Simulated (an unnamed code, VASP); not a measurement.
## LiYP: VASP beside the unnamed code

Contents of INCAR:

```
SYSTEM = LiYP
PREC     = Accurate       ! precision mode
ENCUT    = 520            ! plane-wave cutoff, eV
EDIFF    = 1E-6           ! SCF threshold, eV
ISMEAR   = 0              ! smearing method
SIGMA    = 0.1            ! smearing width, eV
LREAL    = .FALSE.        ! projectors in reciprocal space
LASPH    = .TRUE.         ! aspherical terms in the spheres
NELM     = 100            ! most SCF steps
ALGO     = Normal         ! electronic algorithm
ISIF     = 2              ! what is computed and relaxed
LWAVE    = .FALSE.        ! write WAVECAR
LCHARG   = .FALSE.        ! write CHGCAR
GGA      = PE             ! functional
NBANDS   = 16             ! bands
```

The input KPOINTS:

```
Automatic mesh
0
G
  6 6 4
  0 0 0
```

File POSCAR:

```
LiYP
1.0
    4.0011883100      0.0000000000      0.0000000000
   -2.0005941600      3.4651307300      0.0000000000
    0.0000000000      0.0000000000      4.1761353400
Li Y P
1 1 1
Direct
    0.3333333300      0.6666666700      0.9332856600
    0.6666666700      0.3333333300      0.0556466900
    0.6666666700      0.3333333300      0.5394316200
```

Input for the unnamed code:

```yaml
crystal:
  lattice:
    - [4.00118831, 0.0, 0.0]
    - [-2.00059416, 3.46513073, 0.0]
    - [0.0, 0.0, 4.17613534]
  atoms:
    - { symbol: Li, position: [0.33333333, 0.66666667, 0.93328566] }
    - { symbol: "Y", position: [0.66666667, 0.33333333, 0.05564669] }
    - { symbol: P, position: [0.66666667, 0.33333333, 0.53943162] }
basis:
  ecutwfc: 420
kpoints:
  mp_grid: { grid: [6, 6, 4] }
hamiltonian:
  xc: pbe
scf:
  occupations: { method: gaussian, width: 0.1 }
  lower_state_search: "off"
output:
  forces: true
  stress: true
  eigenvalues: true
```

Alike in both runs: task single point; functional PBE; k mesh 6 × 6 × 4; occupations gaussian, width 0.1 eV; no spin polarisation.

```csv
,VASP,unnamed code
version,VASP 6.6.1,unnamed code
potentials or method,"VASP PAW PBE potentials, release 64 (Li_sv, Y_sv, P), cutoff 520 eV","scalar-relativistic, plane waves, PAW"
valence electrons in the cell,19,19
```

VASP gave:

| Property | Result |
| --- | --- |
| gap on the k mesh at the Fermi level (eV) | none |
| rms of the force components (eV/Å) | 2.269 |

Task: What did the unnamed code give for the same quantities?

Result: gap on the k mesh at the Fermi level (eV): none; rms of the force components (eV/Å): 2.259.

Atom by atom the forces differ by 0.010 eV/Å (rms over components). A gap of «none» marks a metal or a gap that the smearing closes.

The k mesh is coarse, so the values compare programs but aren't converged. Noted on VASP's run: the cutoff is short for stress, so the pressure is rough.

How long it took:

|  | VASP | unnamed code |
| --- | --- | --- |
| wall time | not given | 0.65 s |
| run on | 1 core | 1 thread |
| processor | Intel Xeon Platinum 8375C (Ice Lake) | AMD EPYC 9R05 (Zen 5) |
| launch command | `mpirun -np 1 vasp_std > vasp.out` | `dft run input.yaml --threads 1 --pin off --max-ram 2560MiB --backend cpu --events-out ev --progress --plain --runs-dir out` |

Each run was timed once on a shared host, so it is rough. A time includes anything else that the run computed. The unnamed code was a development build. These times show the scale of the cost.
